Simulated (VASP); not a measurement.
A run of VASP 6.6.1:

File POSCAR:

```
TiSe2
1.0
    3.4798920240      0.0000000000      0.0000000000
   -1.7399460120      3.0136748960      0.0000000000
    0.0000000000      0.0000000000     38.1050423530
Se Ti
4 2
Direct
    0.6666666667      0.3333333333      0.3812162300
    0.3333333333      0.6666666667      0.4631729706
    0.6666666667      0.3333333333      0.5368270294
    0.3333333333      0.6666666667      0.6187837700
    0.0000000000      0.0000000000      0.4224484927
    0.0000000000      0.0000000000      0.5775515073
```

INCAR.step1

```
ALGO     = Normal         # electronic algorithm
DIPOL    = 0.5 0.5 0.500
EDIFF    = 1E-5           # SCF threshold, eV
ENCUT    = 440            # plane-wave cutoff, eV
GGA      = PE             # functional
GGA_COMPAT= False        
IDIPOL   = 3            
ISMEAR   = 0              # smearing method
LASPH    = True           # aspherical terms in the spheres
LCHARG   = False          # write CHGCAR
LDIPOL   = True         
LREAL    = False          # projectors in reciprocal space
LWAVE    = True           # write WAVECAR
NBANDS   = 33             # bands
NELM     = 120            # most SCF steps
NELMDL   = -8           
PREC     = Accurate       # precision mode
SIGMA    = 0.05           # smearing width, eV
```

INCAR.step2

```
ALGO     = Normal         # electronic algorithm
DIPOL    = 0.5 0.5 0.500
EDIFF    = 1E-6           # SCF threshold, eV
ENCUT    = 440            # plane-wave cutoff, eV
GGA_COMPAT= False        
IDIPOL   = 3            
ISIF     = 2              # what is computed and relaxed
ISMEAR   = 0              # smearing method
ISTART   = 1            
IVDW     = 12             # dispersion correction
LASPH    = True           # aspherical terms in the spheres
LCHARG   = False          # write CHGCAR
LDIPOL   = True         
LMIXTAU  = True         
LREAL    = False          # projectors in reciprocal space
LWAVE    = False          # write WAVECAR
METAGGA  = R2SCAN         # meta-GGA
NBANDS   = 33             # bands
NELM     = 120            # most SCF steps
PREC     = Accurate       # precision mode
SIGMA    = 0.05           # smearing width, eV
VDW_A1   = 0.49484001   
VDW_A2   = 5.73083694   
VDW_S6   = 1.0          
VDW_S8   = 0.78981345
```

The input KPOINTS:

```
k-points
0
Gamma
  12 12 1
```

Potentials or basis: VASP PAW PBE potentials, release 64 (Se, Ti_sv).

The run is started by

```bash
$ cat potpaw_PBE.64/Se/POTCAR potpaw_PBE.64/Ti_sv/POTCAR > POTCAR
$ cp INCAR.step1 INCAR
$ mpirun -np 1 vasp_std > vasp.out
$ cp INCAR.step2 INCAR
$ mpirun -np 1 vasp_std > vasp.out
```

Hardware: 1 thread of Oxide Virtual Turin-like Processor, on a shared host.

**Question.** Estimate the wall time of this run.

**Answer.** It took 37 min on 1 thread of Oxide Virtual Turin-like Processor (shared host), peak memory 0.49 GiB. Counts: k points 19.
